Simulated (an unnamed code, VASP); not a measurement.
**SrCl2: VASP beside the unnamed code**

```xyz
3
Lattice="4.1871 0.0000 0.0000 -2.0936 3.6261 0.0000 0.0000 0.0000 31.1534" Properties=species:S:1:pos:R:3 pbc="T T T"
Sr    0.0000    2.4174    9.0000
Cl    2.0936    1.2087   10.6539
Cl    2.0936    1.2087    7.3461
```

Alike in both runs: task single point; functional LDA; k mesh 12 × 12 × 1; no spin polarisation.

```csv
,VASP,unnamed code
version,VASP 6.6.1,unnamed code
potentials or method,"VASP PAW LDA potentials, release 64 (Sr_sv, Cl)","plane waves, PAW"
plane-wave cutoff (eV),520,420
occupations,"gaussian, width 0.01 eV",fixed
valence electrons in the cell,24,24
```

```csv
,VASP,unnamed code,unnamed code less VASP
gap on the k mesh at the Fermi level (eV),4.70,4.68,-0.018
rms of the force components (eV/Å),0.154,0.166,+0.0115
```

LDA's correlation is that of Perdew and Zunger in VASP and of Perdew and Wang (1992) in the unnamed code. Atom by atom the forces differ by 0.012 eV/Å (rms over components).

Time and hardware:

- unnamed code: 8.4 s of wall time on 2 threads of an AMD EPYC 7R13 (Zen 3), started by `dft run input.yaml --threads 2 --pin off --max-ram 29491MiB --backend cpu --events-out ev --progress --plain --runs-dir out`.

Each run was timed once on a shared host, so it is rough. A run may also have computed things that aren't shown. The unnamed code was a development build.
